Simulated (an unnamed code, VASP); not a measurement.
Two plane-wave programs on Ti

The input INCAR:

```
SYSTEM = Ti
ALGO = Fast
EDIFF = 1E-6
ENCUT = 520
ISIF = 2
ISMEAR = 0
LASPH = .True.
LCHARG = .False.
LREAL = .False.
LWAVE = .False.
NBANDS = 25
NELM = 100
PREC = Accurate
SIGMA = 0.15
```

File KPOINTS:

```
k-points
0
Gamma
  12 12 14
  0 0 0
```

The input POSCAR:

```
Ti
1.0
    4.5623346322      0.0000000000      0.0000000000
   -2.2811673161      3.9510976921      0.0000000000
    0.0000000000      0.0000000000      2.8397002579
Ti
3
Direct
   -0.0170310266     -0.0340620533      0.0000000000
    0.3418488466      0.6836976933      0.5000000000
    0.6751821800      0.3503643600      0.5000000000
```

Input for the unnamed code:

```yaml
crystal:
  lattice:
    - [4.5623346322, 0.0, 0.0]
    - [-2.2811673161, 3.9510976921, 0.0]
    - [0.0, 0.0, 2.8397002579]
  atoms:
    - { symbol: Ti, position: [-0.0170310266, -0.0340620533, 0.0] }
    - { symbol: Ti, position: [0.3418488466, 0.6836976933, 0.5] }
    - { symbol: Ti, position: [0.67518218, 0.35036436, 0.5] }
basis:
  ecutwfc: 520.0
kpoints:
  mp_grid: { grid: [12, 12, 14] }
hamiltonian:
  xc: lda
  pseudopotentials: { kind: paw, paw: { folder: soft_1 } }
scf:
  occupations: { method: gaussian, width: 0.15 }
output:
  forces: true
  stress: true
  eigenvalues: true
```

Change from the starting cell: mode 6 frozen in at -0.131 Å, equal normal strain along x, y and z +0.0250.

Alike in both runs: task single point; functional LDA; k mesh 12 × 12 × 14; occupations gaussian, width 0.15 eV; no spin polarisation.

|  | VASP | unnamed code |
| --- | --- | --- |
| version | VASP 6.6.1 | unnamed code |
| potentials or method | VASP PAW LDA potentials, release 64 (Ti_sv) | scalar-relativistic, plane waves, PAW |
| plane-wave cutoff (eV) | 520 | 520 |
| valence electrons in the cell | 36 | 36 |

|  | VASP | unnamed code | unnamed code less VASP |
| --- | --- | --- | --- |
| gap on the k mesh at the Fermi level (eV) | none | none | - |
| pressure (GPa) | -7.5 | -7.3 | +0.24 |
| traceless stress, the component that is largest in VASP (GPa) | -1.24 | -1.26 | -0.020 |
| rms of the force components (eV/Å) | 0.259 | 0.261 | +0.0013 |

The unnamed code warns that its potentials were made for another functional, while VASP's fit it. LDA's correlation is that of Perdew and Zunger in VASP and of Perdew and Wang (1992) in the unnamed code. Atom by atom the forces differ by 0.001 eV/Å (rms over components). A gap of «none» marks a metal or a gap that the smearing closes.

Time and hardware:

|  | unnamed code | VASP |
| --- | --- | --- |
| wall time | 47 s | not given |
| run on | 2 threads | 1 core |
| processor | Arm Neoverse N1 | Intel Xeon 6975P-C (Granite Rapids) |
| launch command | `dft run input.yaml --threads 2 --pin off --max-ram 4096MiB --backend cpu --events-out ev --progress --plain --runs-dir out` | `mpirun -np 1 vasp_std > vasp.out` |

Each run was timed once on a shared host, so it is rough. A run may also have computed things that aren't shown. The unnamed code was a development build. These times show the scale of the cost.
